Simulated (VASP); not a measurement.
# SbMo in VASP: further runs

The runs below take SbMo through single point, with PBEsol.

Everything below comes from runs of VASP 6.6.1. Logs are shortened: lines on timing, memory, paths and dates and some standing lists are left out, and cuts for length are marked.

## Step 1: The cell of the first run

Symmetry: P6_3/mmc, No. 194, hexagonal system. Conventional cell: a = 4.264 Å, b = 4.264 Å, c = 5.189 Å, α = 90.00°, β = 90.00°, γ = 120.00°. Within 3.4 Å of Mo (site symmetry -3m) lie 2 Mo at 2.59 Å and 6 Sb at 2.78 Å. Within 3.7 Å of Sb (site symmetry -6m2) lie 6 Mo at 2.78 Å and 6 Sb at 3.58 Å.

## Step 2: Single point, PBEsol (20.43 Å³/atom)

File INCAR:

```
SYSTEM = SbMo
PREC = Accurate
ENCUT = 520
EDIFF = 1E-6
ISMEAR = 0
SIGMA = 0.05
LREAL = .False.
LASPH = .True.
NELM = 100
ALGO = Normal
ISIF = 2
LWAVE = .False.
LCHARG = .False.
GGA = PS
NBANDS = 27
```

File KPOINTS:

```
Automatic mesh
0
Gamma
  10 10 6
  0 0 0
```

File POSCAR:

```
SbMo
1.0
    4.2640735699      0.0000000000      0.0000000000
   -2.1320367850      3.6927960352      0.0000000000
    0.0000000000      0.0000000000      5.1889880931
Mo Sb
2 2
Direct
    0.0000000000      0.0000000000      0.0000000000
    0.0000000000      0.0000000000      0.5000000000
    0.3333333333      0.6666666667      0.2500000000
    0.6666666667      0.3333333333      0.7500000000
```

Potentials or basis: VASP PAW PBE potentials, release 64 (Mo_sv, Sb).

On the command line:

```
cat potpaw_PBE.64/Mo_sv/POTCAR potpaw_PBE.64/Sb/POTCAR > POTCAR
mpirun -np 1 vasp_std > vasp.out
```

OUTCAR:

```text
SYSTEM = SbMo
   PREC = Accurate
   ENCUT = 520
   EDIFF = 1E-6
   ISMEAR = 0
   LREAL = .False.
   LASPH = .True.
   NELM = 100
   ISIF = 2
   GGA = PS

 ion  position               nearest neighbor table
   1  0.000  0.000  0.000-   2 2.59   2 2.59   4 2.78   3 2.78   4 2.78   3 2.78   4 2.78   3 2.78

   2  0.000  0.000  0.500-   1 2.59   1 2.59   4 2.78   3 2.78   4 2.78   3 2.78   4 2.78   3 2.78

   3  0.333  0.667  0.250-   1 2.78   2 2.78   1 2.78   2 2.78   1 2.78   2 2.78   4 3.58   4 3.58
                             4 3.58   4 3.58   4 3.58   4 3.58
   4  0.667  0.333  0.750-   1 2.78   2 2.78   1 2.78   2 2.78   1 2.78   2 2.78   3 3.58   3 3.58
                             3 3.58   3 3.58   3 3.58   3 3.58

  LATTYP: Found a hexagonal cell.
 ALAT       =     4.2640735699
 C/A-ratio  =     1.2169086691

  Lattice vectors:

 A1 = (   4.2640735699,   0.0000000000,   0.0000000000)
 A2 = (  -2.1320367850,   3.6927960352,   0.0000000000)
 A3 = (   0.0000000000,   0.0000000000,   5.1889880931)

Analysis of symmetry for initial positions (statically):
=====================================================================
 Subroutine PRICEL returns:
 Original cell was already a primitive cell.

 Routine SETGRP: Setting up the symmetry group for a
 hexagonal supercell.

 Subroutine GETGRP returns: Found 24 space group operations
 (whereof 12 operations were pure point group operations)
 out of a pool of 24 trial point group operations.

The static configuration has the point symmetry D_3d.
 The point group associated with its full space group is D_6h.

Analysis of symmetry for dynamics (positions and initial velocities):
=====================================================================
 Subroutine PRICEL returns:
 Original cell was already a primitive cell.

 Routine SETGRP: Setting up the symmetry group for a
 hexagonal supercell.

 Subroutine GETGRP returns: Found 24 space group operations
 (whereof 12 operations were pure point group operations)
 out of a pool of 24 trial point group operations.

The dynamic configuration has the point symmetry D_3d.
 The point group associated with its full space group is D_6h.

 Subroutine INISYM returns: Found 24 space group operations
 (whereof 12 operations are pure point group operations),
 and found     1 'primitive' translations

[... 92 lines left out ...]
   ISPIN  =      1    spin polarized calculation?
   LNONCOLLINEAR =      F non collinear calculations
   LSORBIT =      F    spin-orbit coupling
   LASPH  =      T    aspherical Exc in radial PAW
   ENCUT  =  520.0 eV  38.22 Ry    6.18 a.u.   7.93  7.93  9.65*2*pi/ulx,y,z
   NELM   =    100;   NELMIN=  2; NELMDL= -5     # of ELM steps
   EDIFF  = 0.1E-05   stopping-criterion for ELM
   LREAL  =      F    real-space projection
   EDIFFG = 0.1E-04   stopping-criterion for IOM
   NSW    =      0    number of steps for IOM
   IBRION =     -1    ionic relax: 0-MD 1-quasi-New 2-CG
   NFREE  =      0    steps in history (QN), initial steepest desc. (CG)
   ISIF   =      2    stress and relaxation
   ISYM   =      2    0-nonsym 1-usesym 2-fastsym
   POTIM  = 0.5000    time-step for ionic-motion
   TEBEG  =    0.0;   TEEND  =   0.0 temperature during run
   PSTRESS=    0.0 pullay stress
   NELECT =      38.0000    total number of electrons
   NUPDOWN=      -1.0000    fix difference up-down
   EMIN   =  10.00;   EMAX   =-10.00  energy-range for DOS
   EFERMI =   0.00;   METHOD = LEGACY
   ISMEAR =     0;   SIGMA  =   0.05  broadening in eV -4-tet -1-fermi 0-gaus
   EFERMI_NEDOS =   21; number of points for ismear=-14 and -15
   IALGO  =     38    algorithm
   IMIX   =      4    mixing-type and parameters
     AMIX     =   0.40;   BMIX     =  1.00
     AMIX_MAG =   1.60;   BMIX_MAG =  1.00
  volume/ion in A,a.u.               =      20.43       137.85
  Fermi-wavevector in a.u.,A,eV,Ry     =   1.268377  2.396886 21.888795  1.608781
  Thomas-Fermi vector in A             =   2.401475
   LORBIT       =      0    0 simple, 1 ext, 2 COOP (PROOUT), +10 PAW based schemes
   GGA     = PS    functional components
   LHFCALC =     F    Hartree Fock is set to
   AEXX    =    0.0000 exact exchange contribution
   IVDW    =     0    specifies the selected vdW correction
   LEPSILON=     F    determine dielectric tensor
   LRPA    =     F    only Hartree local field effects (RPA)
 non-spin polarized calculation
 Gauss-broadening in eV      SIGMA  =   0.05
  energy-cutoff  :      520.00
  volume of cell :       81.71
 maximum number of plane-waves:      2220
 NGX is ok and might be reduce to    32
   NGX = 15   NGY = 15   NGZ = 19

 number of electron      37.9999993 magnetization

 Free energy of the ion-electron system (eV)
  ---------------------------------------------------
  ext. energy  EPLUGINS =         0.00000000
  ---------------------------------------------------
  free energy    TOTEN  =       -31.51495942 eV

  energy without entropy =      -31.51246926  energy(sigma->0) =      -31.51371434

 E-fermi :   9.8817     XC(G=0): -11.6221

 val. band max:        9.8493720613   @ k =   0.5000   0.0000   0.5000
 cond. band min:       9.9086009042   @ k =   0.3000   0.1000   0.0000
 fundamental gap:      0.0592288429
 Fermi energy:         9.8817484980

 k-point     1 :       0.0000    0.0000    0.0000
  band No.  band energies     occupation
      1     -50.6414      2.00000
      2     -50.4403      2.00000
      3     -25.4982      2.00000
      4     -24.7952      2.00000
      5     -24.7952      2.00000
      6     -24.6088      2.00000
[... 709 lines left out ...]
     26      15.0885      0.00000
     27      16.4890      0.00000

 [... further k-points ...]
[... 5 lines left out ...]
  --------------------------------------------------------------------------------------
  -------------------------------------------------------------------------------------
  Total        1.6434973      1.6434973      1.6861937     -0.0000000      0.0000000      0.0000000
  in kB       32.2267785     32.2267785     33.0639970     -0.0000000      0.0000000      0.0000000
  external PRESSURE =      32.5058514 kB  Pullay stress =       0.0000000 kB

 VOLUME and BASIS-vectors are now :
 -----------------------------------------------------------------------------
  energy-cutoff  :      520.00
  volume of cell :       81.71
      direct lattice vectors                 reciprocal lattice vectors
     4.264073570  0.000000000  0.000000000     0.234517530  0.135398759  0.000000000
    -2.132036785  3.692796035  0.000000000     0.000000000  0.270797518  0.000000000
     0.000000000  0.000000000  5.188988093     0.000000000  0.000000000  0.192715802

 POSITION                                       TOTAL-FORCE (eV/Angst)
 -----------------------------------------------------------------------------------
      0.00000      0.00000      0.00000         0.000000      0.000000      0.000000
      0.00000      0.00000      2.59449         0.000000      0.000000      0.000000
     -0.00000      2.46186      1.29725        -0.000000      0.000000      0.000000
      2.13204      1.23093      3.89174         0.000000     -0.000000      0.000000
 -----------------------------------------------------------------------------------
    total drift:                                0.000000     -0.000000      0.000000

  FREE ENERGIE OF THE ION-ELECTRON SYSTEM (eV)
  ---------------------------------------------------
  free  energy   TOTEN  =       -31.5149594177 eV

  energy  without entropy=      -31.5124692575  energy(sigma->0) =      -31.51371434
```

stdout:

```text
POSCAR found type information on POSCAR MoSb
 POSCAR found :  2 types and       4 ions
 scaLAPACK will be used
 -----------------------------------------------------------------------------
|                                                                             |
|                                                                             |
|     You enforced a specific xc type in the INCAR file but a different       |
|     I HOPE YOU KNOW WHAT YOU ARE DOING!                                     |
|                                                                             |
 -----------------------------------------------------------------------------

 LDA part: xc-table for (Slater+PW92), standard interpolation
 POSCAR, INCAR and KPOINTS ok, starting setup
 FFT: planning ... GRIDC
 FFT: planning ... GRID_SOFT
 FFT: planning ... GRID
 WAVECAR not read
 entering main loop
```

It took 2 min on 1 thread of Intel Xeon 8259CL, shared host; peak memory 0.26 GiB.

What came out:

```
Free energy            : -31.5150 eV
Pressure               : 3.3 GPa
Band gap on the k mesh : zero (bands 19 and 20 overlap by 1.61 eV)
```

Levels at points of the mesh, in eV from the Fermi level:
```
           k point  band 15  band 16  band 17  band 18  band 19  band 20  band 21  band 22  band 23  band 24
(0.00, 0.00, 0.00)    -2.17    -2.17    -0.36    -0.36     0.80     0.80     2.45     2.45     2.84     2.98
(0.50, 0.00, 0.00)    -2.18    -2.13    -1.63    -1.08    -0.71     0.48     1.06     2.20     2.28     2.46
(0.00, 0.00, 0.50)    -1.82    -1.82    -0.74    -0.74    -0.74    -0.74     0.80     0.80     4.67     4.67
(0.50, 0.00, 0.50)    -1.57    -1.57    -0.25    -0.25    -0.03    -0.03     0.03     0.03     2.56     2.56
```

Caveat: the cell stands under pressure; the PAW data sets were made with another functional, which shifts forces and pressure a little; spin-orbit coupling is left out, which moves the levels of the heavy elements.

## Step 3: Single point, PBEsol

This run uses another cell than the first one, of 20.84 Å³/atom.

File INCAR:

```
SYSTEM = SbMo
PREC = Accurate ; ENCUT = 520
EDIFF = 1E-6 ; ISMEAR = 0
SIGMA = 0.05 ; LREAL = .False.
LASPH = .True. ; NELM = 100
ALGO = Normal ; ISIF = 2
LWAVE = .False. ; LCHARG = .True.
GGA = PS ; LELF = .True.
LVHAR = .True. ; NBANDS = 27
```

File KPOINTS:

```
regular mesh
0
Gamma
  10 10 6
  0 0 0
```

File POSCAR:

```
SbMo
1.0
    4.3007862046      0.0000000000      0.0000000000
   -2.1503931023      3.7245901095      0.0000000000
    0.0000000000      0.0000000000      5.2048745783
Mo Sb
2 2
Direct
    0.0000000000      0.0000000000      0.0000000000
    0.0000000000      0.0000000000      0.5000000000
    0.3333333333      0.6666666667      0.2500000000
    0.6666666667      0.3333333333      0.7500000000
```

Potentials or basis: VASP PAW PBE potentials, release 64 (Mo_sv, Sb).

On the command line:

```
cat potpaw_PBE.64/Mo_sv/POTCAR potpaw_PBE.64/Sb/POTCAR > POTCAR
mpirun -np 1 vasp_std > vasp.out
```

It took 2.4 min on 1 thread of Intel Xeon 8259CL, shared host; peak memory 0.27 GiB.

Results (log left out):

```yaml
Free_energy: -31.5329 eV
Pressure: 0.2 GPa
Band_gap_on_the_k_mesh: zero (bands 19 and 20 overlap by 1.56 eV)
```

Stress tensor (GPa, compression positive):
```
0.20 0.00 0.00
0.00 0.20 0.00
0.00 0.00 0.28
```

Levels at points of the mesh, in eV from the Fermi level:
```
           k point  band 15  band 16  band 17  band 18  band 19  band 20  band 21  band 22  band 23  band 24
(0.00, 0.00, 0.00)    -2.12    -2.12    -0.32    -0.32     0.75     0.75     2.44     2.44     2.84     2.93
(0.50, 0.00, 0.00)    -2.17    -2.07    -1.59    -1.08    -0.69     0.48     1.05     2.15     2.20     2.44
(0.00, 0.00, 0.50)    -1.77    -1.77    -0.71    -0.71    -0.71    -0.71     0.75     0.75     4.56     4.56
(0.50, 0.00, 0.50)    -1.53    -1.53    -0.23    -0.23    -0.02    -0.02     0.04     0.04     2.51     2.51
```

Caveat: the PAW data sets were made with another functional, which shifts forces and pressure a little; spin-orbit coupling is left out, which moves the levels of the heavy elements.

## Step 4: Single point, PBEsol (21.26 Å³/atom)

This run uses another cell than the first one, of 21.26 Å³/atom.

File INCAR:

```
  PREC = Accurate
  ENCUT = 520
  EDIFF = 1E-7
  ISMEAR = 0
  SIGMA = 0.05
  LREAL = F
  LASPH = T
  NELM = 100
  ALGO = Normal
  ISIF = 2
  LWAVE = F
  LCHARG = F
  GGA = PS
  NBANDS = 27
```

File KPOINTS:

```
Automatic mesh
0
Gamma
  10 10 6
```

File POSCAR:

```
SbMo
1.0
    4.3378912105      0.0000000000      0.0000000000
   -2.1689456052      3.7567239871      0.0000000000
    0.0000000000      0.0000000000      5.2185378307
Mo Sb
2 2
Direct
    0.0000000000      0.0000000000      0.0000000000
    0.0000000000      0.0000000000      0.5000000000
    0.3333333333      0.6666666667      0.2500000000
    0.6666666667      0.3333333333      0.7500000000
```

On the command line:

```
cat potpaw_PBE.64/Mo_sv/POTCAR potpaw_PBE.64/Sb/POTCAR > POTCAR
mpirun -np 1 vasp_std > vasp.out
```

It took 2.4 min on 1 thread of Intel Xeon 8259CL, shared host; peak memory 0.26 GiB.

The run converged. Its results:

```
Free energy            : -31.5209 eV
Pressure               : -2.5 GPa
Band gap on the k mesh : zero (bands 19 and 20 overlap by 1.51 eV)
```

Stress tensor (GPa, compression positive):
```
-2.53  0.00  0.00
 0.00 -2.53  0.00
 0.00  0.00 -2.39
```

Levels at points of the mesh, in eV from the Fermi level:
| k point | band 16 | band 17 | band 18 | band 19 | band 20 | band 21 | band 22 | band 23 |
| --- | --- | --- | --- | --- | --- | --- | --- | --- |
| (0.00, 0.00, 0.00) | -2.07 | -0.28 | -0.28 | 0.70 | 0.70 | 2.43 | 2.43 | 2.83 |
| (0.50, 0.00, 0.00) | -2.01 | -1.54 | -1.08 | -0.68 | 0.49 | 1.03 | 2.02 | 2.21 |
| (0.00, 0.00, 0.50) | -1.73 | -0.68 | -0.68 | -0.68 | -0.68 | 0.69 | 0.69 | 4.44 |
| (0.50, 0.00, 0.50) | -1.50 | -0.22 | -0.22 | -0.01 | -0.01 | 0.05 | 0.05 | 2.46 |

Caveat: the PAW data sets were made with another functional, which shifts forces and pressure a little; spin-orbit coupling is left out, which moves the levels of the heavy elements.

## Step 5: Single point, PBEsol (21.68 Å³/atom)

This run uses another cell than the first one, of 21.68 Å³/atom.

File INCAR:

```
  ALGO = Normal
  EDIFF = 1E-7
  ENCUT = 520
  GGA = PS
  ISIF = 2
  ISMEAR = 0
  LASPH = T
  LCHARG = F
  LREAL = F
  LWAVE = F
  NBANDS = 27
  NELM = 100
  PREC = Accurate
  SIGMA = 0.05
```

File KPOINTS:

```
k-points
0
Gamma
  10 10 6
```

File POSCAR:

```
SbMo
1.0
    4.3734629215      0.0000000000      0.0000000000
   -2.1867314608      3.7875299925      0.0000000000
    0.0000000000      0.0000000000      5.2346592707
Mo Sb
2 2
Direct
    0.0000000000      0.0000000000      0.0000000000
    0.0000000000      0.0000000000      0.5000000000
    0.3333333333      0.6666666667      0.2500000000
    0.6666666667      0.3333333333      0.7500000000
```

On the command line:

```
cat potpaw_PBE.64/Mo_sv/POTCAR potpaw_PBE.64/Sb/POTCAR > POTCAR
mpirun -np 1 vasp_std > vasp.out
```

Wall time 2.4 min (1 thread of Intel Xeon 8259CL, shared host); peak memory 0.29 GiB.

The run converged. Its results:

| Quantity | Value |
| --- | --- |
| Free energy | -31.4822 eV |
| Pressure | -4.9 GPa |
| Band gap on the k mesh | zero (bands 19 and 20 overlap by 1.46 eV) |

Stress tensor (GPa, compression positive):
```
-4.96  0.00  0.00
 0.00 -4.96  0.00
 0.00  0.00 -4.84
```

Levels at points of the mesh, in eV from the Fermi level:
```
           k point  band 15  band 16  band 17  band 18  band 19  band 20  band 21  band 22  band 23  band 24
(0.00, 0.00, 0.00)    -2.03    -2.03    -0.25    -0.25     0.65     0.65     2.41     2.41     2.82     2.83
(0.50, 0.00, 0.00)    -2.15    -1.95    -1.51    -1.08    -0.67     0.49     1.01     1.89     2.20     2.41
(0.00, 0.00, 0.50)    -1.69    -1.69    -0.66    -0.66    -0.66    -0.66     0.64     0.64     4.33     4.33
(0.50, 0.00, 0.50)    -1.47    -1.47    -0.20    -0.20    -0.01    -0.01     0.05     0.05     2.41     2.41
```

Caveat: the cell stands under tension; the PAW data sets were made with another functional, which shifts forces and pressure a little; spin-orbit coupling is left out, which moves the levels of the heavy elements.

## Step 6: Single point, PBEsol (atom 2 (Mo) moved 0.02 Å along z)

File INCAR:

```
SYSTEM = SbMo
  PREC = Accurate
  ENCUT = 520
  EDIFF = 1E-6
  ISMEAR = 0
  SIGMA = 0.05
  LREAL = .FALSE.
  LASPH = .TRUE.
  NELM = 100
  ALGO = Normal
  ISIF = 2
  LWAVE = .FALSE.
  LCHARG = .FALSE.
  GGA = PS
  NBANDS = 27
```

File KPOINTS:

```
Automatic mesh
0
G
  10 10 6
  0 0 0
```

File POSCAR:

```
SbMo
1.0
    4.3007862046      0.0000000000      0.0000000000
   -2.1503931023      3.7245901095      0.0000000000
    0.0000000000      0.0000000000      5.2048745783
Mo Sb
2 2
Direct
    0.0000000000      0.0000000000      0.0000000000
    0.0000000000      0.0000000000      0.5038425518
    0.3333333333      0.6666666667      0.2500000000
    0.6666666667      0.3333333333      0.7500000000
```

Potentials or basis: VASP PAW PBE potentials, release 64 (Mo_sv, Sb).

On the command line:

```
cat potpaw_PBE.64/Mo_sv/POTCAR potpaw_PBE.64/Sb/POTCAR > POTCAR
mpirun -np 1 vasp_std > vasp.out
```

Wall time 2.1 min (1 thread of Intel Xeon 8259CL, shared host); peak memory 0.29 GiB.

The run converged. Its results:

```yaml
Free_energy: -31.5323 eV
Pressure: 0.2 GPa
Largest_force: 0.066 eV/Å
Band_gap_on_the_k_mesh: zero (bands 19 and 20 overlap by 1.51 eV)
```

Forces in eV/Å, atoms in the order of the input:
```
Mo   0.000  0.000  0.028
Mo   0.000  0.000 -0.066
Sb   0.000  0.000  0.018
Sb   0.000  0.000  0.020
```

Stress tensor (GPa, compression positive):
```
0.22 0.00 0.00
0.00 0.22 0.00
0.00 0.00 0.29
```

Levels at points of the mesh, in eV from the Fermi level:
```tsv
k point	band 15	band 16	band 17	band 18	band 19	band 20	band 21	band 22	band 23	band 24
(0.00, 0.00, 0.00)	-2.13	-2.13	-0.33	-0.33	0.74	0.74	2.43	2.43	2.83	2.92
(0.50, 0.00, 0.00)	-2.18	-2.07	-1.59	-1.09	-0.70	0.48	1.04	2.14	2.20	2.44
(0.00, 0.00, 0.50)	-1.78	-1.77	-0.76	-0.76	-0.67	-0.67	0.71	0.78	4.54	4.54
(0.50, 0.00, 0.50)	-1.55	-1.54	-0.30	-0.18	-0.05	-0.03	0.00	0.09	2.45	2.56
```

Caveat: the cell differs from its parent crystal (atom 2 (Mo) moved 0.02 Å along z); the PAW data sets were made with another functional, which shifts forces and pressure a little; spin-orbit coupling is left out, which moves the levels of the heavy elements.

## Step 7: Overview

| cell | gap on the mesh (eV) | pressure (GPa) |
| --- | --- | --- |
| a = 4.264, b = 4.264, c = 5.189 Å, angles 90.0, 90.0, 120.0°, 4 atoms, atomic positions A | none | 3.3 |
| a = 4.301, b = 4.301, c = 5.205 Å, angles 90.0, 90.0, 120.0°, 4 atoms, atomic positions A | none | 0.2 |
| a = 4.338, b = 4.338, c = 5.219 Å, angles 90.0, 90.0, 120.0°, 4 atoms, atomic positions A | none | -2.5 |
| a = 4.373, b = 4.373, c = 5.235 Å, angles 90.0, 90.0, 120.0°, 4 atoms, atomic positions A | none | -4.9 |
| a = 4.301, b = 4.301, c = 5.205 Å, angles 90.0, 90.0, 120.0°, 4 atoms, atomic positions B | none | 0.2 |

Alike in all rows: task single point; level PBEsol; potentials or basis VASP PAW PBE potentials, release 64 (Mo_sv, Sb); no spin polarisation; k mesh 10 × 10 × 6; cutoff (eV) 520; smearing gaussian 0.05 eV.

Caveats: the PAW data sets were made with another functional, which shifts forces and pressure a little; spin-orbit coupling is left out, which moves the levels of the heavy elements; the cell stands under pressure (at least some runs); the cell stands under tension (at least some runs).

Absolute energies hang on the potentials; compare differences alone.

The gap in the log of VASP goes by the Fermi energy; the results here count the filled bands.